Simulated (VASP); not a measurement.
Wanted: the native input for a VASP 6.6.1 run.

| Item | Value |
| --- | --- |
| Task | single point |
| Functional | PBE |
| Potentials or basis | VASP PAW PBE potentials, release 64 (Se) |
| Cutoff | 520 eV |
| k mesh | 17 × 17 × 17 |
| Occupations | fermi-dirac, width 0.05 eV |
| Spin | no spin polarisation |
| Dipole correction | no |
| Further INCAR settings | ALGO = Normal; EDIFF = 1e-06; NBANDS = 9 |

The structure of Se lies in POSCAR:

```
Se
1.0
    2.8499056494      0.0000000000      0.0000000000
    0.0000000000      2.8499056494      0.0000000000
    0.0000000000      0.0000000000      2.8499056494
Se
1
Direct
    0.0000000000      0.0000000000      0.0000000000
```

This cell differs from its parent crystal: volume scaled by 1.02.

These files were run (other wordings do the same):

INCAR

```
SYSTEM = Se
  ALGO = Normal
  EDIFF = 1E-6
  ENCUT = 520
  GGA = PE
  ISIF = 2
  ISMEAR = -1
  LASPH = .True.
  LCHARG = .True.
  LELF = .True.
  LREAL = .False.
  LVHAR = .True.
  LWAVE = .False.
  NBANDS = 9
  NELM = 60
  PREC = Accurate
  SIGMA = 0.05
```

KPOINTS

```
k-points
0
Gamma
  17 17 17
  0 0 0
```

Potentials or basis: VASP PAW PBE potentials, release 64 (Se).

Command:

```console
$ cat potpaw_PBE.64/Se/POTCAR > POTCAR
$ mpirun -np 1 vasp_std > vasp.out
```

It gave:

```json
{
 "Pressure": "-1.3 GPa",
 "Band gap on the k mesh": "zero (band 3 reaches 7.10 eV, above the bottom of band 4 at 1.21 eV)"
}
```

Wall time 17 s on 1 thread of AMD EPYC 9R45 96-Core Processor (Zen 5), with other jobs on the host, peak memory 0.13 GiB.
